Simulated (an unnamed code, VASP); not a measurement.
LiF in VASP and in the unnamed code

Contents of INCAR:

```
SYSTEM = LiF
PREC = Accurate
ENCUT = 520
EDIFF = 1E-6
ISMEAR = -1
SIGMA = 0.05
LREAL = .False.
LASPH = .True.
NELM = 100
ALGO = Normal
ISIF = 2
LWAVE = .False.
LCHARG = .True.
GGA = PE
LELF = .True.
LVHAR = .True.
NBANDS = 18
```

Contents of KPOINTS:

```
Automatic mesh
0
Gamma
  10 10 6
  0 0 0
```

POSCAR

```
LiF
1.0
    3.0195706947      0.0000000000      0.0000000000
   -1.5097853473      2.6150249301      0.0000000000
    0.0000000000      0.0000000000      4.7423527599
F Li
2 2
Direct
    0.6666666667      0.3333333333      0.4938437400
    0.3333333333      0.6666666667      0.9938437400
    0.6666666667      0.3333333333      0.8811542600
    0.3333333333      0.6666666667      0.3811542600
```

input.yaml

```yaml
crystal:
  lattice:
    - [3.0195706947, 0.0, 0.0]
    - [-1.5097853473, 2.6150249301, 0.0]
    - [0.0, 0.0, 4.7423527599]
  atoms:
    - { symbol: F, position: [0.6666666667, 0.3333333333, 0.49384374] }
    - { symbol: F, position: [0.3333333333, 0.6666666667, 0.99384374] }
    - { symbol: Li, position: [0.6666666667, 0.3333333333, 0.88115426] }
    - { symbol: Li, position: [0.3333333333, 0.6666666667, 0.38115426] }
hamiltonian:
  xc: pbe
  pseudopotentials: { kind: paw }
kpoints:
  mp_grid: { grid: [10, 10, 6] }
scf:
  occupations: { method: fermi_dirac, width: 0.05 }
output:
  forces: true
  stress: true
  eigenvalues: true
```

Alike in both runs: task single point; functional PBE; k mesh 10 × 10 × 6; occupations fermi-dirac, width 0.05 eV; no spin polarisation.

```csv
,VASP,unnamed code
version,VASP 6.6.1,unnamed code
potentials or method,"VASP PAW PBE potentials, release 64 (F, Li_sv)",unnamed-code PAW
plane-wave cutoff (eV),520,420
valence electrons in the cell,20,20
```

VASP gave:

```
gap on the k mesh at the Fermi level (eV) : 8.13
least direct gap on the mesh (eV)         : 8.13
```

Problem. Which values does the unnamed code return?

Solution. gap on the k mesh at the Fermi level (eV): 8.15; least direct gap on the mesh (eV): 8.15.

Noted on VASP's run: the cutoff is under 1.25 times that of the potentials, so the pressure is a little rough.

How long it took:

- unnamed code: 1 s of wall time on 2 threads of an Arm Neoverse V2, started by `dft run input.yaml --threads 2 --pin off --max-ram 5120MiB --backend cpu --events-out ev --progress --plain --runs-dir out`.

Each run was timed once on a host shared with other jobs, which can slow it. A run may also have computed things that aren't shown. The unnamed code was a development build. These times show the scale of the cost.
